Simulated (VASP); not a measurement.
Runs of VASP 6.6.1 on Se. The structure is that of space group P3_121 (No. 152), or close to it. The cells are those of the table. 

```csv
cell,k mesh,gap on the mesh (eV),pressure (GPa),largest force (eV/Å)
"a = 5.417, b = 5.417, c = 4.931 Å, angles 90.0, 90.0, 120.0°, 3 atoms",6 × 6 × 6,1.74,2.7,1.02
"a = 5.784, b = 5.784, c = 5.265 Å, angles 90.0, 90.0, 120.0°, 3 atoms",6 × 6 × 6,1.33,(a),0.96
"a = 5.569, b = 5.569, c = 5.070 Å, angles 90.0, 90.0, 120.0°, 3 atoms",5 × 5 × 4,1.66,0.1,0.05
"a = 5.643, b = 5.643, c = 5.137 Å, angles 90.0, 90.0, 120.0°, 3 atoms",6 × 6 × 6,1.48,(b),0.34
"a = 5.337, b = 5.337, c = 4.858 Å, angles 90.0, 90.0, 120.0°, 3 atoms",6 × 6 × 6,1.83,(c),1.63
"a = 5.494, b = 5.494, c = 5.001 Å, angles 90.0, 90.0, 120.0°, 3 atoms",6 × 6 × 6,1.65,1.3,0.49
"a = 5.569, b = 5.569, c = 5.070 Å, angles 90.0, 90.0, 120.0°, 3 atoms",6 × 6 × 6,1.57,0.1,0.04
"a = 5.714, b = 5.714, c = 5.202 Å, angles 90.0, 90.0, 120.0°, 3 atoms",6 × 6 × 6,1.40,-1.5,0.67
```

Alike in all rows: task single point; level BLYP; potentials or basis VASP PAW PBE potentials, release 64 (Se); no spin polarisation; cutoff (eV) 520; smearing fermi-dirac 0.05 eV.

Question: Estimate the missing entries.

Answer: (a) -2.2; (b) -0.8; (c) 4.5.

Caveats: the PAW data sets were made with another functional, which shifts forces and pressure a little; this functional lacks dispersion, which binds layers or chains, so the pressure and a relaxed spacing across them are unreliable; the cell stands under pressure (at least some runs).

A k mesh can miss the band edges, and the runs leave out spin-orbit coupling on Se.

Cost: 8 timed runs behind this (BLYP single point; inputs of 3 atoms) needed 29 to 77 s of wall time each (median 52 s), on one MPI rank of Intel Xeon 8481C. Launch command: `mpirun -np 1 vasp_std > vasp.out`. The hosts were shared with other jobs.
